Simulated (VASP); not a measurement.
# Tc3Sn (P-6m2) in VASP: single point with r2SCAN+rVV10

Aim: the single point of Tc3Sn with r2SCAN+rVV10.

All numbers are computed with VASP 6.6.1; they aren't measurements. Logs are shortened: lines on timing, memory, paths and dates and some standing lists are left out, and cuts for length are marked.

## Step 1: The cell of the first run

Symmetry: P-6m2, No. 187, hexagonal system. The conventional cell has a = 2.942 Å, b = 2.942 Å, c = 8.633 Å, α = 90.00°, β = 90.00°, γ = 120.00°. Within 3.7 Å of Sn (site symmetry -6m2) lie 6 Tc at 2.83 Å and 6 Sn at 2.94 Å. Within 3.5 Å of Tc (site symmetry 3m) lie 9 Tc at 2.67 to 2.94 Å and 3 Sn at 2.83 Å. Within 3.5 Å of Tc (site symmetry -6m2) lie 12 Tc at 2.67 to 2.94 Å.

## Step 2: Single point, r2SCAN+rVV10

POSCAR

```
Tc3Sn
1.0
    2.9415865702      0.0000000000      0.0000000000
   -1.4707932851      2.5474886972      0.0000000000
    0.0000000000      0.0000000000      8.6334470000
Sn Tc
1 3
Direct
    0.0000000000      0.0000000000      0.0000000000
    0.3333333333      0.6666666667      0.7382180000
    0.3333333333      0.6666666667      0.2617820000
    0.0000000000      0.0000000000      0.5000000000
```

INCAR.step1

```
SYSTEM = Tc3Sn
PREC = Accurate
ENCUT = 550
ISMEAR = 1
SIGMA = 0.2
LREAL = .False.
LASPH = .True.
NELM = 120
NBANDS = 34
GGA = PE
ALGO = Normal
EDIFF = 1E-5
LWAVE = .True.
LCHARG = .False.
GGA_COMPAT = .False.
```

INCAR.step2

```
SYSTEM = Tc3Sn
PREC = Accurate
ENCUT = 550
EDIFF = 1E-6
ISMEAR = 1
SIGMA = 0.2
LREAL = .False.
LASPH = .True.
NELM = 120
ALGO = Normal
ISIF = 2
LWAVE = .False.
LCHARG = .False.
METAGGA = R2SCAN
LMIXTAU = .True.
LUSE_VDW = .True.
IVDW_NL = 2
BPARAM = 11.95
CPARAM = 0.0093
NBANDS = 34
ISTART = 1
GGA_COMPAT = .False.
```

KPOINTS

```
regular mesh
0
Gamma
  10 10 3
  0 0 0
```

Potentials or basis: VASP PAW PBE potentials, release 64 (Sn_d, Tc_pv).

The run is started by

```bash
$ cat potpaw_PBE.64/Sn_d/POTCAR potpaw_PBE.64/Tc_pv/POTCAR > POTCAR
$ cp INCAR.step1 INCAR
$ mpirun -np 1 vasp_std > vasp.out
$ cp INCAR.step2 INCAR
$ mpirun -np 1 vasp_std > vasp.out
```

OUTCAR:

```text
SYSTEM = Tc3Sn
   PREC = Accurate
   ENCUT = 550
   EDIFF = 1E-6
   ISMEAR = 1
   LREAL = .False.
   LASPH = .True.
   NELM = 120
   ISIF = 2
   METAGGA = R2SCAN
   IVDW_NL = 2
   BPARAM = 11.95
   ISTART = 1

 ion  position               nearest neighbor table
   1  0.000  0.000  0.000-   2 2.83   3 2.83   2 2.83   3 2.83   2 2.83   3 2.83
   2  0.333  0.667  0.738-   4 2.67   4 2.67   4 2.67   1 2.83   1 2.83   1 2.83
   3  0.333  0.667  0.262-   4 2.67   4 2.67   4 2.67   1 2.83   1 2.83   1 2.83
   4  0.000  0.000  0.500-   2 2.67   3 2.67   2 2.67   3 2.67   2 2.67   3 2.67

  LATTYP: Found a hexagonal cell.
 ALAT       =     2.9415865702
 C/A-ratio  =     2.9349627468

  Lattice vectors:

 A1 = (   2.9415865702,   0.0000000000,   0.0000000000)
 A2 = (  -1.4707932851,   2.5474886972,   0.0000000000)
 A3 = (   0.0000000000,   0.0000000000,   8.6334470000)

Analysis of symmetry for initial positions (statically):
=====================================================================
 Subroutine PRICEL returns:
 Original cell was already a primitive cell.

 Routine SETGRP: Setting up the symmetry group for a
 hexagonal supercell.

 Subroutine GETGRP returns: Found 12 space group operations
 (whereof 12 operations were pure point group operations)
 out of a pool of 24 trial point group operations.

The static configuration has the point symmetry D_3h.

Analysis of symmetry for dynamics (positions and initial velocities):
=====================================================================
 Subroutine PRICEL returns:
 Original cell was already a primitive cell.

 Routine SETGRP: Setting up the symmetry group for a
 hexagonal supercell.

 Subroutine GETGRP returns: Found 12 space group operations
 (whereof 12 operations were pure point group operations)
 out of a pool of 24 trial point group operations.

The dynamic configuration has the point symmetry D_3h.

 Subroutine INISYM returns: Found 12 space group operations
 (whereof 12 operations are pure point group operations),
 and found     1 'primitive' translations

----------------------------------------------------------------------------------------

                                     Primitive cell

  volume of cell :      64.6961

[... 90 lines left out ...]
   ENCUT  =  550.0 eV  40.42 Ry    6.36 a.u.   5.62  5.62 16.51*2*pi/ulx,y,z
   NELM   =    120;   NELMIN=  2; NELMDL=  0     # of ELM steps
   EDIFF  = 0.1E-05   stopping-criterion for ELM
   LREAL  =      F    real-space projection
   EDIFFG = 0.1E-04   stopping-criterion for IOM
   NSW    =      0    number of steps for IOM
   IBRION =     -1    ionic relax: 0-MD 1-quasi-New 2-CG
   NFREE  =      0    steps in history (QN), initial steepest desc. (CG)
   ISIF   =      2    stress and relaxation
   ISYM   =      2    0-nonsym 1-usesym 2-fastsym
   POTIM  = 0.5000    time-step for ionic-motion
   TEBEG  =    0.0;   TEEND  =   0.0 temperature during run
   PSTRESS=    0.0 pullay stress
   NELECT =      53.0000    total number of electrons
   NUPDOWN=      -1.0000    fix difference up-down
   EMIN   =  10.00;   EMAX   =-10.00  energy-range for DOS
   EFERMI =   0.00;   METHOD = LEGACY
   ISMEAR =     1;   SIGMA  =   0.20  broadening in eV -4-tet -1-fermi 0-gaus
   EFERMI_NEDOS =   21; number of points for ismear=-14 and -15
   IALGO  =     38    algorithm
   IMIX   =      4    mixing-type and parameters
     AMIX     =   0.40;   BMIX     =  1.00
     AMIX_MAG =   1.60;   BMIX_MAG =  1.00
  volume/ion in A,a.u.               =      16.17       109.15
  Fermi-wavevector in a.u.,A,eV,Ry     =   1.531819  2.894718 31.925649  2.346469
  Thomas-Fermi vector in A             =   2.639111
   LORBIT       =      0    0 simple, 1 ext, 2 COOP (PROOUT), +10 PAW based schemes
   METAGGA = R2SCAN    functional components
   LHFCALC =     F    Hartree Fock is set to
   AEXX    =    0.0000 exact exchange contribution
   IVDW_NL    =     2    kernel type
   BPARAM     =11.9500
   IVDW    =     0    specifies the selected vdW correction
   LEPSILON=     F    determine dielectric tensor
   LRPA    =     F    only Hartree local field effects (RPA)
 non-spin polarized calculation
 Methfessel and Paxton  Order N= 1 SIGMA  =   0.20
  energy-cutoff  :      550.00
  volume of cell :       64.70
 maximum number of plane-waves:      1929
 NGX is ok and might be reduce to    24

 number of electron      52.9999995 magnetization

 Free energy of the ion-electron system (eV)
  ---------------------------------------------------
  ext. energy  EPLUGINS =         0.00000000
  ---------------------------------------------------
  free energy    TOTEN  =      -100.76475225 eV

  energy without entropy =     -100.77007753  energy(sigma->0) =     -100.76652735

 E-fermi :  12.0590     XC(G=0): -14.3157

 val. band max:       12.0574643482   @ k =   0.5000   0.0000   0.0000
 cond. band min:      12.0707785073   @ k =   0.4000   0.1000   0.0000
 fundamental gap:      0.0133141591
 Fermi energy:        12.0589769477

 k-point     1 :       0.0000    0.0000    0.0000
  band No.  band energies     occupation
      1     -28.5115      2.00000
      2     -27.9508      2.00000
      3     -27.8550      2.00000
      4     -27.8550      2.00000
      5     -27.6748      2.00000
      6     -27.6748      2.00000
[... 877 lines left out ...]
     33      16.4908      0.00000
     34      16.9651      0.00000

 [... further k-points ...]

------------------------ aborting loop because EDIFF is reached ----------------------------------------

  FORCE on cell =-STRESS in cart. coord.  units (eV):
  Direction    XX          YY          ZZ          XY          YZ          ZX
  --------------------------------------------------------------------------------------
  -------------------------------------------------------------------------------------
  Total       -2.9003549     -2.9003549     -3.1857185      0.0000000     -0.0000000      0.0000000
  in kB      -71.8263182    -71.8263182    -78.8932511      0.0000000     -0.0000000      0.0000000
  external PRESSURE =     -74.1819625 kB  Pullay stress =       0.0000000 kB

 VOLUME and BASIS-vectors are now :
 -----------------------------------------------------------------------------
  energy-cutoff  :      550.00
  volume of cell :       64.70
      direct lattice vectors                 reciprocal lattice vectors
     2.941586570  0.000000000  0.000000000     0.339952599  0.196271725  0.000000000
    -1.470793285  2.547488697  0.000000000     0.000000000  0.392543449  0.000000000
     0.000000000  0.000000000  8.633447000     0.000000000  0.000000000  0.115828591

 POSITION                                       TOTAL-FORCE (eV/Angst)
 -----------------------------------------------------------------------------------
      0.00000      0.00000      0.00000         0.000000     -0.000000      0.000000
     -0.00000      1.69833      6.37337        -0.000000     -0.000000     -0.119650
     -0.00000      1.69833      2.26008        -0.000000     -0.000000      0.119650
      0.00000      0.00000      4.31672         0.000000      0.000000      0.000000
 -----------------------------------------------------------------------------------
    total drift:                                0.000000     -0.000000     -0.000000

  FREE ENERGIE OF THE ION-ELECTRON SYSTEM (eV)
  ---------------------------------------------------
  free  energy   TOTEN  =      -100.7647522534 eV

  energy  without entropy=     -100.7700775339  energy(sigma->0) =     -100.76652735
```

OSZICAR.step1:

```text
N       E                     dE             d eps       ncg     rms          rms(c)
DAV:   1     0.778113534817E+03    0.77811E+03   -0.29625E+04  1952   0.221E+03
DAV:   2     0.273539875313E+02   -0.75076E+03   -0.73349E+03  1990   0.615E+02
DAV:   3    -0.337432404831E+02   -0.61097E+02   -0.58737E+02  2168   0.170E+02
DAV:   4    -0.361680498300E+02   -0.24248E+01   -0.23410E+01  2138   0.345E+01
DAV:   5    -0.362319155792E+02   -0.63866E-01   -0.63730E-01  2484   0.579E+00    0.253E+01
DAV:   6    -0.343921154339E+02    0.18398E+01   -0.56460E+00  1988   0.162E+01    0.802E+00
DAV:   7    -0.355406067626E+02   -0.11485E+01   -0.92130E+00  2048   0.208E+01    0.103E+01
DAV:   8    -0.340272041791E+02    0.15134E+01   -0.43718E+00  2020   0.117E+01    0.173E+00
DAV:   9    -0.340280028261E+02   -0.79865E-03   -0.16155E-01  2134   0.222E+00    0.533E-01
DAV:  10    -0.340252065399E+02    0.27963E-02   -0.55456E-03  2244   0.500E-01    0.157E-01
DAV:  11    -0.340250607183E+02    0.14582E-03   -0.82056E-04  2090   0.229E-01    0.650E-02
DAV:  12    -0.340250622370E+02   -0.15187E-05   -0.76664E-05  2214   0.777E-02
   1 F= -.34025062E+02 E0= -.34026855E+02  d E =0.537878E-02
```

Wall time 5.1 min (1 thread of Intel Xeon 8481C, shared host); peak memory 0.39 GiB.

Results:

```
Free energy            : -100.7648 eV
Pressure               : -7.4 GPa
Largest force          : 0.120 eV/Å
Band gap on the k mesh : zero (an odd number of electrons rules out a gap without spin polarisation)
```

Forces in eV/Å, atoms in the order of the input:
```
Sn   0.000  0.000  0.000
Tc   0.000  0.000 -0.120
Tc   0.000  0.000  0.120
Tc   0.000  0.000  0.000
```

Levels at points of the mesh, in eV from the Fermi level:
```
           k point  band 22  band 23  band 24  band 25  band 26  band 27  band 28  band 29  band 30  band 31
(0.00, 0.00, 0.00)    -1.96    -1.96    -1.16    -1.16    -0.56    -0.11    -0.11     0.94     1.26     1.26
(0.50, 0.00, 0.00)    -2.05    -1.92    -0.72    -0.53     0.00     1.90     1.92     2.06     2.28     2.46
```

Caveat: the cell stands under tension; the PAW data sets were made with another functional, which shifts forces and pressure a little; spin-orbit coupling is left out, which moves the levels of the heavy elements.
